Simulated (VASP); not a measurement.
Crystal: Lu.

```
CELL_PARAMETERS angstrom
4.90000 0.00000 0.00000
0.00000 4.90000 0.00000
0.00000 0.00000 4.90000
ATOMIC_POSITIONS crystal
Lu 0.00000 0.00000 0.00000
Lu 0.00000 0.50000 0.50000
Lu 0.50000 0.00000 0.50000
Lu 0.50000 0.50000 0.00000
```

This isn't the form of Lu at room conditions, which is hcp.

| Quantity | Value |
| --- | --- |
| Program | VASP 6.6.1 |
| Task | relaxation of volume and atoms at fixed shape |
| Functional | PBEsol |
| Potentials or basis | VASP PAW PBE potentials, release 64 (Lu) |
| Cutoff | 600 eV |
| k mesh | 4 × 4 × 4 |
| Occupations | methfessel-paxton, width 0.1 eV |
| Spin | no spin polarisation |

At the start: pressure -3.5 GPa; volume 29.41 Å³/atom.

Where does the relaxation end?

Over 3 steps the energy falls by 24.9 meV/atom and the volume is 27.24 Å³/atom (-7.4 %); space group Fm-3m (No. 225, to 0.1 Å) before and after.

The path:
```tsv
step	energy change (eV)	largest force (eV/Å)	pressure (GPa)	volume (Å³)
1	0.0000	0.0000	-3.51	117.65
2	-0.0935	0.0000	0.94	107.01
3	-0.0995	0.0000	0.02	108.96
```

Final structure:
```
Lu
1.0
     4.77625    0.00000    0.00000
     0.00000    4.77625    0.00000
     0.00000    0.00000    4.77625
Lu
4
Cartesian
  0.0000 0.0000 0.0000
  0.0000 2.3881 2.3881
  2.3881 0.0000 2.3881
  2.3881 2.3881 0.0000
```

Caveat: the PAW data sets were made with another functional, which shifts forces and pressure a little.

The PBEsol cell relaxation behind this (4 atoms in its input) took 2.9 min on one MPI rank of AMD EPYC 9R45 (Zen 5). Command: `mpirun -np 1 vasp_std > vasp.out`. The host was shared, so the time is rough.
